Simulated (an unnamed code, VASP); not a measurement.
One calculation of Te, two programs

```
Te
1.0
     0.00000    3.36517    3.36517
     3.36517    0.00000    3.36517
     3.36517    3.36517    0.00000
Te
2
Cartesian
  3.3652 3.3652 3.3652
  5.0478 5.0478 5.0478
```

Alike in both runs: task relaxation of cell and atoms; functional r2SCAN; k mesh 4 × 4 × 4; occupations gaussian, width 0.1 eV; no spin polarisation.

|  | VASP | unnamed code |
| --- | --- | --- |
| version | VASP 6.6.1 | unnamed code |
| potentials or method | VASP PAW PBE potentials, release 64 (Te), cutoff 600 eV | scalar-relativistic, plane waves, PAW |
| valence electrons in the cell | 12 | 32 |

```csv
,VASP,unnamed code,unnamed code less VASP
"gap on the k mesh at the Fermi level, each at its own relaxed structure (eV)",none,none,-
relaxed volume (Å³/atom),45.84,45.44,-0.393
relaxed length of the cell vector where the two differ most in proportion (Å),5.061,5.047,-0.0145
```

VASP's potentials were made for PBE, not for r2SCAN. A gap of «none» marks a metal or a gap that the smearing closes. VASP's potentials hold 12 valence electrons a cell and the unnamed code's 32, so a difference there can come from the potentials and not from the codes.

The k mesh is coarse, so the values compare programs but aren't converged. Spin-orbit coupling is off throughout. Noted on VASP's run: the volume moved by over 15 %.
